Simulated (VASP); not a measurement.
A run of VASP 6.6.1 is set up as follows.

INCAR

```
SYSTEM = PtS2
  PREC = Accurate
  ENCUT = 520
  EDIFF = 1E-8
  ISMEAR = 0
  SIGMA = 0.01
  LREAL = .FALSE.
  LASPH = .TRUE.
  NELM = 80
  ALGO = Normal
  ISIF = 2
  LWAVE = .FALSE.
  LCHARG = .FALSE.
  GGA = PE
  LEPSILON = .TRUE.
```

KPOINTS

```
Automatic mesh
0
G
  8 8 8
  0 0 0
```

Contents of POSCAR:

```
PtS2
1.0
    1.7644428793      1.0187015713      5.5230471123
   -1.7644428793      1.0187015713      5.5230471123
    0.0000000000     -2.0374031427      5.5230471123
Pt S
1 2
Direct
    0.0000000000      0.0000000000      0.0000000000
    0.2583047974      0.2583047974      0.2583047974
    0.7416952026      0.7416952026      0.7416952026
```

Potentials or basis: VASP PAW PBE potentials, release 64 (Pt, S).

Command:

```console
$ cat potpaw_PBE.64/Pt/POTCAR potpaw_PBE.64/S/POTCAR > POTCAR
$ mpirun -np 1 vasp_std > vasp.out
```

Predict the electronic dielectric tensor (diagonal).

14.74, 14.74, 6.84.

Predict the Born charges (mean of the diagonal).

Pt +1.72; S -0.86 e.

What does it give for the band gap on the k mesh?

1.07 eV (least direct gap 1.21 eV).

Electronic dielectric tensor:
```
14.74  0.00  0.00
 0.00 14.74  0.00
 0.00  0.00  6.84
```

Caveat: spin-orbit coupling is left out, which moves the levels of the heavy elements. A k mesh can miss the band edges.

Time and hardware: the VASP run behind this (3 atoms in its input) took 37 min of wall time on one MPI rank of Intel Xeon Platinum 8259CL (Skylake/Cascade Lake). The host was shared with other jobs, which can slow a run.
